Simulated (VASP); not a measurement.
# BeNi (Pm-3m) in VASP: single point with LDA

Aim: the single point of BeNi with LDA.

Program: VASP 6.6.1. These are calculated values, not measurements. Logs are shortened: lines on timing, memory, paths and dates and some standing lists are left out, and cuts for length are marked.

## 1. The cell of the first run

It takes space group Pm-3m (No. 221, cubic). Conventional cell: a = 2.587 Å, b = 2.587 Å, c = 2.587 Å, α = 90.00°, β = 90.00°, γ = 90.00°. Be (site symmetry m-3m) has 8 Ni at 2.24 Å and 6 Be at 2.59 Å within 3.0 Å. Ni (site symmetry m-3m) has 8 Be at 2.24 Å and 6 Ni at 2.59 Å within 3.0 Å.

## 2. Single point, LDA, collinear spin, ferromagnetic start

Input file INCAR:

```
  ALGO = Normal
  EDIFF = 1E-6
  ENCUT = 600
  GGA_COMPAT = F
  ISIF = 2
  ISMEAR = -1
  ISPIN = 2
  LASPH = T
  LCHARG = F
  LMAXMIX = 4
  LORBIT = 11
  LREAL = F
  LWAVE = F
  MAGMOM = 0.15 1.14
  NBANDS = 17
  NELM = 200
  NUPDOWN = 1.4
  PREC = Accurate
  SIGMA = 0.15
```

Input file KPOINTS:

```
k-points
0
Gamma
  13 13 13
```

Input file POSCAR:

```
BeNi
1.0
    2.5870000000      0.0000000000      0.0000000000
    0.0000000000      2.5870000000      0.0000000000
    0.0000000000      0.0000000000      2.5870000000
Be Ni
1 1
Direct
    0.0000000000      0.0000000000      0.0000000000
    0.5000000000      0.5000000000      0.5000000000
```

Potentials or basis: VASP PAW LDA potentials, release 64 (Be, Ni).

The run is started by

```
> cat potpaw_LDA.64/Be/POTCAR potpaw_LDA.64/Ni/POTCAR > POTCAR
> mpirun -np 1 vasp_std > vasp.out
```

OUTCAR:

```text
EDIFF = 1E-6
   ENCUT = 600
   ISIF = 2
   ISMEAR = -1
   ISPIN = 2
   LASPH = T
   LORBIT = 11
   LREAL = F
   NELM = 200
   NUPDOWN = 1.4
   PREC = Accurate

 ion  position               nearest neighbor table
   1  0.000  0.000  0.000-   2 2.24   2 2.24   2 2.24   2 2.24   2 2.24   2 2.24   2 2.24   2 2.24

   2  0.500  0.500  0.500-   1 2.24   1 2.24   1 2.24   1 2.24   1 2.24   1 2.24   1 2.24   1 2.24

  LATTYP: Found a simple cubic cell.
 ALAT       =     2.5870000000

  Lattice vectors:

 A1 = (   2.5870000000,   0.0000000000,   0.0000000000)
 A2 = (   0.0000000000,   2.5870000000,   0.0000000000)
 A3 = (   0.0000000000,   0.0000000000,   2.5870000000)

Analysis of symmetry for initial positions (statically):
=====================================================================
 Subroutine PRICEL returns:
 Original cell was already a primitive cell.

 Routine SETGRP: Setting up the symmetry group for a
 simple cubic supercell.

 Subroutine GETGRP returns: Found 48 space group operations
 (whereof 48 operations were pure point group operations)
 out of a pool of 48 trial point group operations.

The static configuration has the point symmetry O_h .

Analysis of symmetry for dynamics (positions and initial velocities):
=====================================================================
 Subroutine PRICEL returns:
 Original cell was already a primitive cell.

 Routine SETGRP: Setting up the symmetry group for a
 simple cubic supercell.

 Subroutine GETGRP returns: Found 48 space group operations
 (whereof 48 operations were pure point group operations)
 out of a pool of 48 trial point group operations.

The dynamic configuration has the point symmetry O_h .

Analysis of structural, dynamic, and magnetic symmetry:
=====================================================================
 Subroutine PRICEL returns:
 Original cell was already a primitive cell.

 Routine SETGRP: Setting up the symmetry group for a
 simple cubic supercell.

 Subroutine GETGRP returns: Found 48 space group operations
 (whereof 48 operations were pure point group operations)
 out of a pool of 48 trial point group operations.

The overall configuration has the point symmetry O_h .

 Subroutine INISYM returns: Found 48 space group operations
 (whereof 48 operations are pure point group operations),
 and found     1 'primitive' translations

----------------------------------------------------------------------------------------

                                     Primitive cell

  volume of cell :      17.3137

  direct lattice vectors                    reciprocal lattice vectors
     2.587000000  0.000000000  0.000000000     0.386548125  0.000000000  0.000000000
     0.000000000  2.587000000  0.000000000     0.000000000  0.386548125  0.000000000
     0.000000000  0.000000000  2.587000000     0.000000000  0.000000000  0.386548125

  length of vectors
     2.587000000  2.587000000  2.587000000     0.386548125  0.386548125  0.386548125

  position of ions in fractional coordinates (direct lattice)
     0.000000000  0.000000000  0.000000000
     0.500000000  0.500000000  0.500000000

  ion indices of the primitive-cell ions
   primitive index   ion index
                 1           1
                 2           2

----------------------------------------------------------------------------------------

 KPOINTS: k-points

Automatic generation of k-mesh.
 Grid dimensions read from file:
 generate k-points for:   13   13   13

 Generating k-lattice:

  Cartesian coordinates                     Fractional coordinates (reciprocal lattice)
     0.029734471  0.000000000  0.000000000     0.076923077  0.000000000  0.000000000
     0.000000000  0.029734471  0.000000000     0.000000000  0.076923077  0.000000000
     0.000000000  0.000000000  0.029734471     0.000000000  0.000000000  0.076923077

  Length of vectors
     0.029734471  0.029734471  0.029734471

  Shift w.r.t. Gamma in fractional coordinates (k-lattice)
     0.000000000  0.000000000  0.000000000

 Subroutine IBZKPT returns following result:
 ===========================================

 Found     84 irreducible k-points:

 Following reciprocal coordinates:
            Coordinates               Weight
  0.000000  0.000000  0.000000      1.000000
  0.076923  0.000000  0.000000      6.000000
  0.153846  0.000000  0.000000      6.000000
  0.230769  0.000000  0.000000      6.000000
  0.307692  0.000000  0.000000      6.000000
  0.384615  0.000000  0.000000      6.000000
[... 16 lines left out ...]
  0.307692  0.307692  0.000000     12.000000
  0.384615  0.307692  0.000000     24.000000
 [... further k-points ...]
   k-points           NKPTS =     84   k-points in BZ     NKDIM =     84   number of bands    NBANDS=     17
   number of dos      NEDOS =    301   number of ions     NIONS =      2
   total plane-waves  NPLWV =  13824
   dimension x,y,z NGX =    24 NGY =   24 NGZ =   24
   dimension x,y,z NGXF=    48 NGYF=   48 NGZF=   48
   ions per type =               1   1
   NGX,Y,Z   is equivalent  to a cutoff of  15.42, 15.42, 15.42 a.u.
   NGXF,Y,Z  is equivalent  to a cutoff of  30.85, 30.85, 30.85 a.u.
 SYSTEM =  unknown system
   PREC   = accura    normal or accurate (medium, high low for compatibility)
   ISTART =      0    job   : 0-new  1-cont  2-samecut
   ICHARG =      2    charge: 1-file 2-atom 10-const
   ISPIN  =      2    spin polarized calculation?
   LNONCOLLINEAR =      F non collinear calculations
   LSORBIT =      F    spin-orbit coupling
   LASPH  =      T    aspherical Exc in radial PAW
   ENCUT  =  600.0 eV  44.10 Ry    6.64 a.u.   5.17  5.17  5.17*2*pi/ulx,y,z
   NELM   =    200;   NELMIN=  2; NELMDL= -5     # of ELM steps
   EDIFF  = 0.1E-05   stopping-criterion for ELM
   LREAL  =      F    real-space projection
   EDIFFG = 0.1E-04   stopping-criterion for IOM
   NSW    =      0    number of steps for IOM
   IBRION =     -1    ionic relax: 0-MD 1-quasi-New 2-CG
   NFREE  =      0    steps in history (QN), initial steepest desc. (CG)
   ISIF   =      2    stress and relaxation
   ISYM   =      2    0-nonsym 1-usesym 2-fastsym
   POTIM  = 0.5000    time-step for ionic-motion
   TEBEG  =    0.0;   TEEND  =   0.0 temperature during run
   PSTRESS=    0.0 pullay stress
   NELECT =      12.0000    total number of electrons
   NUPDOWN=       1.4000    fix difference up-down
   EMIN   =  10.00;   EMAX   =-10.00  energy-range for DOS
   EFERMI =   0.00;   METHOD = LEGACY
   ISMEAR =    -1;   SIGMA  =   0.15  broadening in eV -4-tet -1-fermi 0-gaus
   EFERMI_NEDOS =   21; number of points for ismear=-14 and -15
   IALGO  =     38    algorithm
   IMIX   =      4    mixing-type and parameters
     AMIX     =   0.40;   BMIX     =  1.00
     AMIX_MAG =   1.60;   BMIX_MAG =  1.00
  volume/ion in A,a.u.               =       8.66        58.42
  Fermi-wavevector in a.u.,A,eV,Ry     =   1.448790  2.737816 28.558532  2.098993
  Thomas-Fermi vector in A             =   2.566591
   LORBIT       =     11    0 simple, 1 ext, 2 COOP (PROOUT), +10 PAW based schemes
   GGA     = CA    functional components
   LHFCALC =     F    Hartree Fock is set to
   AEXX    =    0.0000 exact exchange contribution
   IVDW    =     0    specifies the selected vdW correction
   LEPSILON=     F    determine dielectric tensor
   LRPA    =     F    only Hartree local field effects (RPA)
 spin polarized calculation
  energy-cutoff  :      600.00
  volume of cell :       17.31
 maximum number of plane-waves:       591
 NGX is ok and might be reduce to    24

 number of electron      12.0000004 magnetization       1.4000149

 Free energy of the ion-electron system (eV)
  ---------------------------------------------------
  ext. energy  EPLUGINS =         0.00000000
  ---------------------------------------------------
  free energy    TOTEN  =       -10.74766874 eV

  energy without entropy =      -10.63239353  energy(sigma->0) =      -10.69003113

 E-fermi :   7.6398     XC(G=0): -12.7581

 val. band max:       10.6995313215   @ k =   0.3077   0.1538   0.1538
 cond. band min:       7.6434491941   @ k =   0.3846   0.0769   0.0769
 fundamental gap:     -3.0560821274
 Fermi energy:        10.7458047616

 spin component 1

 k-point     1 :       0.0000    0.0000    0.0000
  band No.  band energies     occupation
      1      -1.5760      1.00000
      2       4.4959      1.00000
      3       4.4959      1.00000
      4       6.7511      1.00000
      5       6.7511      1.00000
      6       6.7511      1.00000
[... 9 lines left out ...]
     16      39.9854      0.00000
     17      39.9854      0.00000
[... 441 lines left out ...]
 k-point    24 :       0.3846    0.3077    0.0000
  band No.  band energies     occupation
      1       2.6726      1.00000
      2       4.3048      1.00000
      3       5.4619      1.00000
      4       5.9408      1.00000
      5       6.1020      1.00000
      6       6.3300      1.00000
[... 9 lines left out ...]
     16      38.4815      0.00000
     17      40.3009      0.00000

 [... further k-points ...]

 spin component 2

 k-point     1 :       0.0000    0.0000    0.0000
  band No.  band energies     occupation
      1      -1.1380      1.00000
      2       5.4634      1.00000
      3       5.4634      1.00000
      4       7.6663      0.45602
      5       7.6663      0.45602
      6       7.6663      0.45602
[... 9 lines left out ...]
     16      40.4057      0.00000
     17      40.4057      0.00000
[... 441 lines left out ...]
 k-point    24 :       0.3846    0.3077    0.0000
  band No.  band energies     occupation
      1       3.1787      1.00000
      2       5.0655      1.00000
      3       6.3409      0.99983
      4       6.7624      0.99713
      5       6.9796      0.98789
      6       7.2233      0.94140
[... 9 lines left out ...]
     16      38.9114      0.00000
     17      40.8305      0.00000

 [... further k-points ...]

------------------------ aborting loop because EDIFF is reached ----------------------------------------

  FORCE on cell =-STRESS in cart. coord.  units (eV):
  Direction    XX          YY          ZZ          XY          YZ          ZX
  --------------------------------------------------------------------------------------
  -------------------------------------------------------------------------------------
  Total        0.6072579      0.6072579      0.6072579     -0.0000000      0.0000000     -0.0000000
  in kB       56.1945896     56.1945896     56.1945896     -0.0000000      0.0000000     -0.0000000
  external PRESSURE =      56.1945896 kB  Pullay stress =       0.0000000 kB

 VOLUME and BASIS-vectors are now :
 -----------------------------------------------------------------------------
  energy-cutoff  :      600.00
  volume of cell :       17.31
      direct lattice vectors                 reciprocal lattice vectors
     2.587000000  0.000000000  0.000000000     0.386548125  0.000000000  0.000000000
     0.000000000  2.587000000  0.000000000     0.000000000  0.386548125  0.000000000
     0.000000000  0.000000000  2.587000000     0.000000000  0.000000000  0.386548125

 POSITION                                       TOTAL-FORCE (eV/Angst)
 -----------------------------------------------------------------------------------
      0.00000      0.00000      0.00000         0.000000      0.000000      0.000000
      1.29350      1.29350      1.29350         0.000000      0.000000      0.000000
 -----------------------------------------------------------------------------------
    total drift:                                0.000000     -0.000000     -0.000000

  FREE ENERGIE OF THE ION-ELECTRON SYSTEM (eV)
  ---------------------------------------------------
  free  energy   TOTEN  =       -10.7476687371 eV

  energy  without entropy=      -10.6323935271  energy(sigma->0) =      -10.69003113

 total charge

# of ion       s       p       d       tot
------------------------------------------
    1        0.436   0.742   0.000   1.178
    2        0.542   0.668   8.318   9.528
--------------------------------------------------
tot          0.977   1.410   8.318  10.706

 magnetization (x)

# of ion       s       p       d       tot
------------------------------------------
    1        0.013   0.133   0.000   0.146
    2        0.042   0.145   0.938   1.125
--------------------------------------------------
tot          0.055   0.277   0.938   1.271
```

Wall time 41 s (1 thread of Intel Xeon 8481C, shared host); peak memory 0.17 GiB.

Results:

| Quantity | Value |
| --- | --- |
| Free energy | -10.7477 eV |
| Pressure | 5.6 GPa |
| Net moment | 1.40 μB per cell |
| Site moments | Be +0.15; Ni +1.12 μB |
| Valence electrons inside the program's atomic spheres | Be 1.18; Ni 9.53 |

Caveat: the cell stands under pressure; the total moment is fixed, so each spin has its own Fermi level and the state may be an excited one.
